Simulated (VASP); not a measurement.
# GaP (R-3m) in VASP: relaxation of cell and atoms with PBEsol

Aim: the relaxation of cell and atoms of GaP with PBEsol.

All numbers are computed with VASP 6.6.1; they aren't measurements. Logs are shortened: lines on timing, memory, paths and dates and some standing lists are left out, and cuts for length are marked.

## Step 1: The cell of the first run

The structure is trigonal, space group R-3m (No. 166). The conventional cell has a = 3.885 Å, b = 3.885 Å, c = 19.305 Å, α = 90.00°, β = 90.00°, γ = 120.00°. Ga (site symmetry 3m) has 3 P at 2.40 Å and 1 Ga at 2.49 Å within 3.2 Å. P (site symmetry 3m) has 1 P at 2.22 Å and 3 Ga at 2.40 Å within 2.9 Å.

## Step 2: Relaxation of cell and atoms, PBEsol

The input, INCAR:

```
  PREC = Accurate
  ENCUT = 600
  EDIFF = 1E-6
  ISMEAR = 0
  SIGMA = 0.02
  LREAL = F
  LASPH = T
  NELM = 60
  ALGO = Normal
  ISIF = 3
  LWAVE = F
  LCHARG = F
  GGA = PS
  IBRION = 2
  NSW = 70
  EDIFFG = -0.005
```

The input, KPOINTS:

```
Automatic mesh
0
Gamma
  12 12 12
```

The input, POSCAR:

```
GaP
1.0
    1.9422823988      1.1213772658      6.4350460938
   -1.9422823988      1.1213772658      6.4350460938
    0.0000000000     -2.2427545316      6.4350460938
Ga P
2 2
Direct
    0.4355849402      0.4355849402      0.4355849402
    0.5644150598      0.5644150598      0.5644150598
    0.0575054016      0.0575054016      0.0575054016
    0.9424945984      0.9424945984      0.9424945984
```

Potentials or basis: VASP PAW PBE potentials, release 64 (Ga_d, P).

The run is started by

```console
$ cat potpaw_PBE.64/Ga_d/POTCAR potpaw_PBE.64/P/POTCAR > POTCAR
$ mpirun -np 1 vasp_std > vasp.out
```

OUTCAR:

```text
PREC = Accurate
   ENCUT = 600
   EDIFF = 1E-6
   ISMEAR = 0
   LREAL = F
   LASPH = T
   NELM = 60
   ISIF = 3
   GGA = PS
   IBRION = 2
   NSW = 70
   EDIFFG = -0.005

 ion  position               nearest neighbor table
   1  0.436  0.436  0.436-   3 2.40   3 2.40   3 2.40   2 2.49
   2  0.564  0.564  0.564-   4 2.40   4 2.40   4 2.40   1 2.49
   3  0.058  0.058  0.058-   4 2.22   1 2.40   1 2.40   1 2.40
   4  0.942  0.942  0.942-   3 2.22   2 2.40   2 2.40   2 2.40

  LATTYP: Found a trigonal (rhomboedric) cell.
 ALAT       =     6.8146728548
 COS(alpha) =     0.8375331647

  Lattice vectors:

 A1 = (   1.9422823988,   1.1213772658,   6.4350460938)
 A2 = (  -1.9422823988,   1.1213772658,   6.4350460938)
 A3 = (   0.0000000000,  -2.2427545316,   6.4350460938)

Analysis of symmetry for initial positions (statically):
=====================================================================
 Subroutine PRICEL returns:
 Original cell was already a primitive cell.

 Routine SETGRP: Setting up the symmetry group for a
 trigonal (rhombohedral) supercell.

 Subroutine GETGRP returns: Found 12 space group operations
 (whereof 12 operations were pure point group operations)
 out of a pool of 12 trial point group operations.

The static configuration has the point symmetry D_3d.

Analysis of symmetry for dynamics (positions and initial velocities):
=====================================================================
 Subroutine PRICEL returns:
 Original cell was already a primitive cell.

 Routine SETGRP: Setting up the symmetry group for a
 trigonal (rhombohedral) supercell.

 Subroutine GETGRP returns: Found 12 space group operations
 (whereof 12 operations were pure point group operations)
 out of a pool of 12 trial point group operations.

The dynamic configuration has the point symmetry D_3d.

 Subroutine INISYM returns: Found 12 space group operations
 (whereof 12 operations are pure point group operations),
 and found     1 'primitive' translations

----------------------------------------------------------------------------------------

                                     Primitive cell

  volume of cell :      84.0944

  direct lattice vectors                    reciprocal lattice vectors
     1.942282399  1.121377266  6.435046094     0.257429095  0.148626757  0.051799681
    -1.942282399  1.121377266  6.435046094    -0.257429095  0.148626757  0.051799681
     0.000000000 -2.242754532  6.435046094     0.000000000 -0.297253514  0.051799681

  length of vectors
     6.814672855  6.814672855  6.814672855     0.301733092  0.301733092  0.301733092

  position of ions in fractional coordinates (direct lattice)
     0.435584940  0.435584940  0.435584940
     0.564415060  0.564415060  0.564415060
     0.057505402  0.057505402  0.057505402
     0.942494598  0.942494598  0.942494598

  ion indices of the primitive-cell ions
   primitive index   ion index
                 1           1
                 2           2
                 3           3
                 4           4

----------------------------------------------------------------------------------------

 KPOINTS: Automatic mesh

Automatic generation of k-mesh.
 Grid dimensions read from file:
 generate k-points for:   12   12   12

 Generating k-lattice:

  Cartesian coordinates                     Fractional coordinates (reciprocal lattice)
     0.021452425  0.012385563  0.004316640     0.083333333  0.000000000 -0.000000000
    -0.021452425  0.012385563  0.004316640     0.000000000  0.083333333 -0.000000000
     0.000000000 -0.024771126  0.004316640    -0.000000000 -0.000000000  0.083333333

  Length of vectors
     0.025144424  0.025144424  0.025144424

  Shift w.r.t. Gamma in fractional coordinates (k-lattice)
     0.000000000  0.000000000  0.000000000

 Subroutine IBZKPT returns following result:
 ===========================================

 Found    189 irreducible k-points:

 Following reciprocal coordinates:
            Coordinates               Weight
  0.000000  0.000000  0.000000      1.000000
  0.083333  0.000000  0.000000      6.000000
  0.166667  0.000000  0.000000      6.000000
  0.250000  0.000000  0.000000      6.000000
  0.333333  0.000000  0.000000      6.000000
  0.416667  0.000000  0.000000      6.000000
[... 16 lines left out ...]
  0.500000  0.166667  0.000000     12.000000
 -0.416667  0.166667 -0.000000     12.000000
 [... further k-points ...]
   k-points           NKPTS =    189   k-points in BZ     NKDIM =    189   number of bands    NBANDS=     22
   number of dos      NEDOS =    301   number of ions     NIONS =      4
   total plane-waves  NPLWV = 157464
   dimension x,y,z NGX =    54 NGY =   54 NGZ =   54
   dimension x,y,z NGXF=   108 NGYF=  108 NGZF=  108
   ions per type =               2   2
   NGX,Y,Z   is equivalent  to a cutoff of  13.17, 13.17, 13.17 a.u.
   NGXF,Y,Z  is equivalent  to a cutoff of  26.35, 26.35, 26.35 a.u.
 SYSTEM =  unknown system
   PREC   = accura    normal or accurate (medium, high low for compatibility)
   ISTART =      0    job   : 0-new  1-cont  2-samecut
   ICHARG =      2    charge: 1-file 2-atom 10-const
   ISPIN  =      1    spin polarized calculation?
   LNONCOLLINEAR =      F non collinear calculations
   LSORBIT =      F    spin-orbit coupling
   LASPH  =      T    aspherical Exc in radial PAW
   ENCUT  =  600.0 eV  44.10 Ry    6.64 a.u.  13.61 13.61 13.61*2*pi/ulx,y,z
   NELM   =     60;   NELMIN=  2; NELMDL= -5     # of ELM steps
   EDIFF  = 0.1E-05   stopping-criterion for ELM
   LREAL  =      F    real-space projection
   EDIFFG = -.5E-02   stopping-criterion for IOM
   NSW    =     70    number of steps for IOM
   IBRION =      2    ionic relax: 0-MD 1-quasi-New 2-CG
   NFREE  =      1    steps in history (QN), initial steepest desc. (CG)
   ISIF   =      3    stress and relaxation
   ISYM   =      2    0-nonsym 1-usesym 2-fastsym
   POTIM  = 0.5000    time-step for ionic-motion
   TEBEG  =    0.0;   TEEND  =   0.0 temperature during run
   PSTRESS=    0.0 pullay stress
   NELECT =      36.0000    total number of electrons
   NUPDOWN=      -1.0000    fix difference up-down
   EMIN   =  10.00;   EMAX   =-10.00  energy-range for DOS
   EFERMI =   0.00;   METHOD = LEGACY
   ISMEAR =     0;   SIGMA  =   0.02  broadening in eV -4-tet -1-fermi 0-gaus
   EFERMI_NEDOS =   21; number of points for ismear=-14 and -15
   IALGO  =     38    algorithm
   IMIX   =      4    mixing-type and parameters
     AMIX     =   0.40;   BMIX     =  1.00
     AMIX_MAG =   1.60;   BMIX_MAG =  1.00
  volume/ion in A,a.u.               =      21.02       141.87
  Fermi-wavevector in a.u.,A,eV,Ry     =   1.233824  2.331590 20.712454  1.522322
  Thomas-Fermi vector in A             =   2.368539
   LORBIT       =      0    0 simple, 1 ext, 2 COOP (PROOUT), +10 PAW based schemes
   GGA     = PS    functional components
   LHFCALC =     F    Hartree Fock is set to
   AEXX    =    0.0000 exact exchange contribution
   IVDW    =     0    specifies the selected vdW correction
   LEPSILON=     F    determine dielectric tensor
   LRPA    =     F    only Hartree local field effects (RPA)
 conjugate gradient relaxation of ions
 non-spin polarized calculation
 Gauss-broadening in eV      SIGMA  =   0.02
  energy-cutoff  :      600.00
  volume of cell :       84.09
 maximum number of plane-waves:      2833
   NGX = 27   NGY = 27   NGZ = 27

--------------------------------------- Ionic step        1  -------------------------------------------

 number of electron      36.0000007 magnetization

 Free energy of the ion-electron system (eV)
  ---------------------------------------------------
  ext. energy  EPLUGINS =         0.00000000
  ---------------------------------------------------
  free energy    TOTEN  =       -19.30339097 eV

  energy without entropy =      -19.30339097  energy(sigma->0) =      -19.30339097

 E-fermi :   4.6159     XC(G=0):  -9.8551

 val. band max:        4.5286002224   @ k =   0.0000   0.0000   0.0000
 cond. band min:       5.2454523177   @ k =   0.5000   0.5000   0.0000
 fundamental gap:      0.7168520952
 Fermi energy:         4.6158603763

 k-point     1 :       0.0000    0.0000    0.0000
  band No.  band energies     occupation
      1     -10.2232      2.00000
      2     -10.0932      2.00000
      3     -10.0932      2.00000
      4     -10.0785      2.00000
      5     -10.0785      2.00000
      6     -10.0265      2.00000
[... 574 lines left out ...]
      6     -10.0259      2.00000
[... 14 lines left out ...]
     21       8.6034      0.00000
     22       8.8067      0.00000

 [... further k-points ...]
[... 5 lines left out ...]
  --------------------------------------------------------------------------------------
  -------------------------------------------------------------------------------------
  Total       -1.5527904     -1.5527904     -1.4760832      0.0000000      0.0000000      0.0000000
  in kB      -29.5839648    -29.5839648    -28.1225292      0.0000000      0.0000000      0.0000000
  external PRESSURE =     -29.0968196 kB  Pullay stress =       0.0000000 kB
[... 95 lines left out ...]
  FREE ENERGIE OF THE ION-ELECTRON SYSTEM (eV)
  ---------------------------------------------------
  free  energy   TOTEN  =       -19.3348601380 eV

  energy  without entropy=      -19.3348601380  energy(sigma->0) =      -19.33486014

[... ionic steps 4 to 7 ...]

--------------------------------------- Ionic step        8  -------------------------------------------

 number of electron      36.0000001 magnetization

------------------------ aborting loop because EDIFF is reached ----------------------------------------

  FORCE on cell =-STRESS in cart. coord.  units (eV):
  Direction    XX          YY          ZZ          XY          YZ          ZX
  --------------------------------------------------------------------------------------
  -------------------------------------------------------------------------------------
  Total       -0.0349234     -0.0349234     -0.0100363      0.0000000     -0.0000000     -0.0000000
  in kB       -0.6932765     -0.6932765     -0.1992334      0.0000000     -0.0000000     -0.0000000
  external PRESSURE =      -0.5285954 kB  Pullay stress =       0.0000000 kB
[... 61 lines left out ...]
  energy  without entropy=      -19.3357063442  energy(sigma->0) =      -19.33570634

--------------------------------------- Ionic step       10  -------------------------------------------

 number of electron      36.0000001 magnetization

 Free energy of the ion-electron system (eV)
  ---------------------------------------------------
  ext. energy  EPLUGINS =         0.00000000
  ---------------------------------------------------
  free energy    TOTEN  =       -19.33570705 eV

  energy without entropy =      -19.33570705  energy(sigma->0) =      -19.33570705

 E-fermi :   5.0194     XC(G=0): -10.0421

 val. band max:        4.9332429529   @ k =   0.0000   0.0000   0.0000
 cond. band min:       5.6220043152   @ k =   0.5000   0.5000   0.0000
 fundamental gap:      0.6887613623
 Fermi energy:         5.0193577077

 k-point     1 :       0.0000    0.0000    0.0000
  band No.  band energies     occupation
      1      -9.8979      2.00000
      2      -9.7513      2.00000
      3      -9.7513      2.00000
      4      -9.7338      2.00000
      5      -9.7338      2.00000
      6      -9.6750      2.00000
[... 574 lines left out ...]
      6      -9.6738      2.00000
[... 14 lines left out ...]
     21       9.0310      0.00000
     22       9.2448      0.00000

 [... further k-points ...]
[... 5 lines left out ...]
  --------------------------------------------------------------------------------------
  -------------------------------------------------------------------------------------
  Total        0.0083891      0.0083891      0.0051613      0.0000000     -0.0000000     -0.0000000
  in kB        0.1665429      0.1665429      0.1024631      0.0000000     -0.0000000     -0.0000000
  external PRESSURE =       0.1451830 kB  Pullay stress =       0.0000000 kB
[... 19 lines left out ...]
  FREE ENERGIE OF THE ION-ELECTRON SYSTEM (eV)
  ---------------------------------------------------
  free  energy   TOTEN  =       -19.3357070545 eV

  energy  without entropy=      -19.3357070545  energy(sigma->0) =      -19.33570705

 reached required accuracy - stopping structural energy minimisation
```

It took 1.8 h on 1 thread of Oxide Virtual Turin-like, shared host; peak memory 0.65 GiB.

Results:

| Item | Value |
| --- | --- |
| Free energy | -19.3357 eV |
| Relaxed volume | 20.18 Å³/atom |
| Relaxed cell | a = 6.730 Å, b = 6.730 Å, c = 6.730 Å, α = 33.05°, β = 33.05°, γ = 33.05° |
| Space group after relaxing (to 0.1 Å) | R-3m (No. 166) |
| Energy gained by relaxing | 8.1 meV/atom |
| Ionic steps | 10 |
| Pressure after relaxing | 0.0 GPa |
| Band gap on the k mesh | 0.69 eV (least direct gap 1.15 eV) |

Step by step:
```csv
step,energy change (eV),largest force (eV/Å),pressure (GPa),volume (Å³)
1,0.0000,0.0347,-2.91,84.09
2,-0.0268,0.1259,1.27,79.53
3,-0.0315,0.1007,-0.02,80.76
4,-0.0315,0.1020,0.14,80.69
5,-0.0321,0.0457,0.09,80.62
6,-0.0322,0.0476,0.06,80.63
7,-0.0322,0.0498,0.06,80.64
8,-0.0323,0.0023,-0.05,80.71
9,-0.0323,0.0057,0.06,80.70
10,-0.0323,0.0015,0.01,80.70
```

Final structure:
```yaml
crystal:
  lattice:
    - [1.91447, 1.10532, 6.35640]
    - [-1.91447, 1.10532, 6.35640]
    - [0.00000, -2.21064, 6.35640]
  atoms:
    - { symbol: Ga, position: [0.43580, 0.43580, 0.43580] }
    - { symbol: Ga, position: [0.56420, 0.56420, 0.56420] }
    - { symbol: P, position: [0.05778, 0.05778, 0.05778] }
    - { symbol: P, position: [0.94222, 0.94222, 0.94222] }
```

Caveat: semilocal functionals underestimate gaps, and a narrow one can read as zero; the PAW data sets were made with another functional, which shifts forces and pressure a little. A k mesh can miss the band edges.
